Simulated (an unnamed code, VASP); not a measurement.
# Li4HgS3: VASP beside the unnamed code

```
CELL_PARAMETERS angstrom
3.99649 0.00000 0.00000
-1.99824 3.46106 0.00000
0.00000 0.00000 10.29829
ATOMIC_POSITIONS crystal
Li 0.00000 0.00000 0.99795
Li 0.66667 0.33333 0.45401
Li 0.00000 0.00000 0.67881
Li 0.66667 0.33333 0.85570
Hg 0.33333 0.66667 0.24321
S 0.66667 0.33333 0.10769
S 0.33333 0.66667 0.48281
S 0.33333 0.66667 0.80781
```

Alike in both runs: functional PBE; k mesh 6 × 6 × 2; occupations gaussian, width 0.1 eV; no spin polarisation.

The unnamed code relaxed the structure, and its values are those at the end. VASP's run is a single point on that final structure, the one shown.

|  | VASP | unnamed code |
| --- | --- | --- |
| version | VASP 6.6.1 | unnamed code |
| potentials or method | VASP PAW PBE potentials, release 64 (Li_sv, Hg, S) | scalar-relativistic, plane waves, PAW |
| plane-wave cutoff (eV) | 520 | 420 |
| valence electrons in the cell | 42 | 50 |

The unnamed code gave:

```
gap on the k mesh at the Fermi level (eV) : 1.24
least direct gap on the mesh (eV)         : 1.33
rms of the force components (eV/Å)        : 0.009
```

Question: What did VASP give for the same quantities?

Answer: gap on the k mesh at the Fermi level (eV): 1.25; least direct gap on the mesh (eV): 1.35; rms of the force components (eV/Å): 0.014.

VASP's potentials hold 42 valence electrons a cell and the unnamed code's 50, so a difference there can come from the potentials and not from the codes.

Spin-orbit coupling is off throughout. Noted on VASP's run: the cutoff is under 1.25 times that of the potentials, so the pressure is a little rough.

Run times:

|  | VASP | unnamed code |
| --- | --- | --- |
| wall time | not given | 5.6 min |
| run on | 1 core | 1 thread |
| processor | Intel Xeon Platinum 8488C (Sapphire Rapids) | Intel Xeon at 2.5 GHz (Skylake/Cascade Lake) |
| launch command | `mpirun -np 1 vasp_std > vasp.out` | `dft run input.yaml --threads 1 --pin off --max-ram 2560MiB --backend cpu --events-out ev --progress --plain --runs-dir out` |

Each time is that of a single run on a host shared with other jobs, which can slow it. The unnamed code's time covers its whole relaxation, of 28 steps. The unnamed code was a development build. These times show the scale of the cost.
